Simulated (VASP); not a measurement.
Wanted: the native input for a VASP 6.6.1 run.

* Task: single point
* Functional: r2SCAN
* Potentials or basis: VASP PAW PBE potentials, release 64 (Ti_sv, B)
* Cutoff: 460 eV
* k mesh: 4 × 4 × 3
* Occupations: methfessel-paxton, width 0.1 eV
* Spin: no spin polarisation
* Dipole correction: no
* Further INCAR settings: ALGO = Normal; EDIFF = 1e-06; NBANDS = 66

System: Ti6B11 (a cell with a defect).

```
CELL_PARAMETERS angstrom
4.54763 2.62557 0.00000
-4.54763 2.62557 0.00000
0.00000 0.00000 6.44836
ATOMIC_POSITIONS crystal
Ti 0.00086 0.00078 0.00455
Ti 0.33381 0.66780 0.00458
Ti 0.66785 0.33482 0.00458
Ti 0.00082 0.00067 0.49673
Ti 0.33369 0.66773 0.49664
Ti 0.66793 0.33491 0.49669
B 0.66015 0.66785 0.25061
B 0.33425 0.33447 0.25059
B 0.66752 0.00109 0.25062
B 0.00086 0.32704 0.25069
B 0.34165 0.00856 0.25063
B 0.00077 0.66775 0.75056
B 0.33414 0.33444 0.75063
B 0.66745 0.00111 0.75062
B 0.00079 0.33254 0.75066
B 0.33603 0.00302 0.75064
B 0.66557 0.66778 0.75067
```

The input as run:

POSCAR

```
Ti6B11
1.0
    4.5476285100      2.6255746000      0.0000000000
   -4.5476285600      2.6255745200      0.0000000000
    0.0000000000      0.0000000000      6.4483601600
Ti B
6 11
Direct
    0.0008594300      0.0007841600      0.0045549200
    0.3338132300      0.6677953200      0.0045843300
    0.6678526800      0.3348205000      0.0045772700
    0.0008239400      0.0006703800      0.4967309300
    0.3336872200      0.6677259500      0.4966399600
    0.6679329100      0.3349084300      0.4966919800
   -0.3398483500      0.6678475700      0.2506098000
    0.3342531200      0.3344701800      0.2505896900
    0.6675210200      0.0010923700      0.2506228000
    0.0008641200      0.3270363800      0.2506861600
    0.3416549500      0.0085647200      0.2506268600
    0.0007714000      0.6677533200      0.7505634400
    0.3341376600      0.3344427700      0.7506287500
    0.6674526500      0.0011110600      0.7506200100
    0.0007868600      0.3325372600      0.7506567900
    0.3360304800      0.0030170800      0.7506363500
    0.6655721000      0.6677806600      0.7506709600
```

INCAR.step1

```
PREC     = Accurate       # precision mode
ENCUT    = 460            # plane-wave cutoff, eV
ISMEAR   = 1              # smearing method
SIGMA    = 0.1            # smearing width, eV
LREAL    = False          # projectors in reciprocal space
LASPH    = True           # aspherical terms in the spheres
NELM     = 120            # most SCF steps
NBANDS   = 66             # bands
GGA      = PE             # functional
ALGO     = Normal         # electronic algorithm
EDIFF    = 1E-5           # SCF threshold, eV
LWAVE    = True           # write WAVECAR
LCHARG   = False          # write CHGCAR
GGA_COMPAT= False
```

INCAR.step2

```
PREC     = Accurate       # precision mode
ENCUT    = 460            # plane-wave cutoff, eV
EDIFF    = 1E-6           # SCF threshold, eV
ISMEAR   = 1              # smearing method
SIGMA    = 0.1            # smearing width, eV
LREAL    = False          # projectors in reciprocal space
LASPH    = True           # aspherical terms in the spheres
NELM     = 120            # most SCF steps
ALGO     = Normal         # electronic algorithm
ISIF     = 2              # what is computed and relaxed
LWAVE    = False          # write WAVECAR
LCHARG   = True           # write CHGCAR
METAGGA  = R2SCAN         # meta-GGA
LMIXTAU  = True         
LELF     = True           # ELF
LVHAR    = True         
NBANDS   = 66             # bands
ISTART   = 1            
GGA_COMPAT= False
```

KPOINTS

```
Automatic mesh
0
Gamma
  4 4 3
```

Potentials or basis: VASP PAW PBE potentials, release 64 (Ti_sv, B).

Launch:

```sh
$ cat potpaw_PBE.64/Ti_sv/POTCAR potpaw_PBE.64/B/POTCAR > POTCAR
$ cp INCAR.step1 INCAR
$ mpirun -np 1 vasp_std > vasp.out
$ cp INCAR.step2 INCAR
$ mpirun -np 1 vasp_std > vasp.out
```

It gave:

* Pressure: -1.0 GPa
* Largest force: 0.083 eV/Å
* Band gap on the k mesh: zero (an odd number of electrons rules out a gap without spin polarisation)

Caveat: the PAW data sets were made with another functional, which shifts forces and pressure a little; an odd number of electrons without spin polarisation forces a metal; a magnetic or distorted state may lie lower.

Wall time 30 min on 1 thread of Oxide Virtual Turin-like Processor, on a shared host, peak memory 0.33 GiB.
